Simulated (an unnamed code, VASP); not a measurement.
## TiAl: VASP beside the unnamed code

The input INCAR:

```
ALGO = Fast
EDIFF = 1E-6
ENCUT = 520
GGA = PS
ISIF = 2
ISMEAR = 0
LASPH = T
LCHARG = F
LREAL = F
LWAVE = F
NBANDS = 14
NELM = 100
PREC = Accurate
SIGMA = 0.15
```

Contents of KPOINTS:

```
k-points
0
Gamma
  24 24 14
```

File POSCAR:

```
TiAl
1.0
    3.0756469875      0.0000000000      0.0000000000
   -1.5378234937      2.6635884242      0.0000000000
    0.0000000000      0.0000000000      4.8047425290
Ti Al
1 1
Direct
    0.0000000000      0.0000000000      0.0000000000
    0.3333333333      0.6666666667      0.5000000000
```

Input for the unnamed code:

```yaml
crystal:
  lattice:
    - [3.0756469875, 0.0, 0.0]
    - [-1.5378234937, 2.6635884242, 0.0]
    - [0.0, 0.0, 4.804742529]
  atoms:
    - { symbol: Ti, position: [0.0, 0.0, 0.0] }
    - { symbol: Al, position: [0.3333333333, 0.6666666667, 0.5] }
basis:
  ecutwfc: 420
kpoints:
  mp_grid: { grid: [24, 24, 14] }
hamiltonian:
  xc: pbesol
scf:
  occupations: { method: gaussian, width: 0.15 }
output:
  forces: true
  stress: true
  eigenvalues: true
```

Change from the starting cell: strain +0.080 along x and y, +0.040 along z, atoms carried along.

Alike in both runs: task single point; functional PBEsol; k mesh 24 × 24 × 14; occupations gaussian, width 0.15 eV; no spin polarisation.

|  | VASP | unnamed code |
| --- | --- | --- |
| version | VASP 6.6.1 | unnamed code |
| potentials or method | VASP PAW PBE potentials, release 64 (Ti_sv, Al) | scalar-relativistic, plane waves, PAW |
| plane-wave cutoff (eV) | 520 | 420 |
| valence electrons in the cell | 15 | 15 |

```tsv
	VASP	unnamed code	unnamed code less VASP
gap on the k mesh at the Fermi level (eV)	none	none	-
pressure (GPa)	-14.6	-14.6	-0.03
traceless stress, the component that is largest in VASP (GPa)	0.52	0.49	-0.025
```

VASP's potentials were made for PBE, not for PBEsol. A gap of «none» marks a metal or a gap that the smearing closes. The functional is the same, so the differences come from potentials, cutoffs and numerics.

Cost of the runs:

|  | VASP | unnamed code |
| --- | --- | --- |
| wall time | not given | 4.9 s |
| run on | 1 core | 2 threads |
| processor | Intel Xeon 8259CL | Intel Xeon 6975P-C (Granite Rapids) |
| launch command | `mpirun -np 1 vasp_std > vasp.out` | `dft run input.yaml --threads 2 --pin off --max-ram 5120MiB --backend cpu --events-out ev --progress --plain --runs-dir out` |

Each time is that of a single run on a host shared with other jobs, which can slow it. A run may also have computed things that aren't shown. The unnamed code was a development build. These times show the scale of the cost.
